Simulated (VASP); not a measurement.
A run of VASP 6.6.1 is set up as follows.

Contents of INCAR:

```
SYSTEM = MgTlSe
PREC     = Accurate       ! precision mode
ENCUT    = 600            ! plane-wave cutoff, eV
EDIFF    = 1E-6           ! SCF threshold, eV
ISMEAR   = 0              ! smearing method
SIGMA    = 0.1            ! smearing width, eV
LREAL    = .FALSE.        ! projectors in reciprocal space
LASPH    = .TRUE.         ! aspherical terms in the spheres
NELM     = 120            ! most SCF steps
ALGO     = Normal         ! electronic algorithm
ISIF     = 2              ! what is computed and relaxed
LWAVE    = .FALSE.        ! write WAVECAR
LCHARG   = .FALSE.        ! write CHGCAR
GGA      = PE             ! functional
NBANDS   = 18             ! bands
GGA_COMPAT= .FALSE.
```

File KPOINTS:

```
regular mesh
0
G
  4 4 4
  0 0 0
```

POSCAR

```
MgTlSe
1.0
    4.0335819800      0.0000000000      0.0000000000
    0.0000000000      4.0335819800      0.0000000000
    0.0000000000      0.0000000000      4.2542021600
Mg Tl Se
1 1 1
Direct
    0.0000000000      0.0000000000      0.0000000000
    0.5000000000      0.5000000000      0.5000000000
    0.5000000000      0.5000000000      0.0000000000
```

Potentials or basis: VASP PAW PBE potentials, release 64 (Mg, Tl_d, Se).

Launch:

```console
$ cat potpaw_PBE.64/Mg/POTCAR potpaw_PBE.64/Tl_d/POTCAR potpaw_PBE.64/Se/POTCAR > POTCAR
$ mpirun -np 1 vasp_std > vasp.out
```

Task: Estimate the pressure.

Result: 36.9 GPa.

Task: Estimate the band gap on the k mesh.

Result: Zero (an odd number of electrons rules out a gap without spin polarisation).

Stress tensor (GPa, compression positive):
```
  2.67   0.00   0.00
  0.00   2.67   0.00
  0.00   0.00 105.29
```

Caveat: the k points lie up to 0.39 Å⁻¹ apart, too coarse for converged energies and pressures of a metal; spin-orbit coupling is left out, which moves the levels of the heavy elements.

The PBE single point behind this (3 atoms in its input) took 25 s (wall time) on one MPI rank of Intel Xeon 8481C. The host was shared with other jobs, which can slow a run.
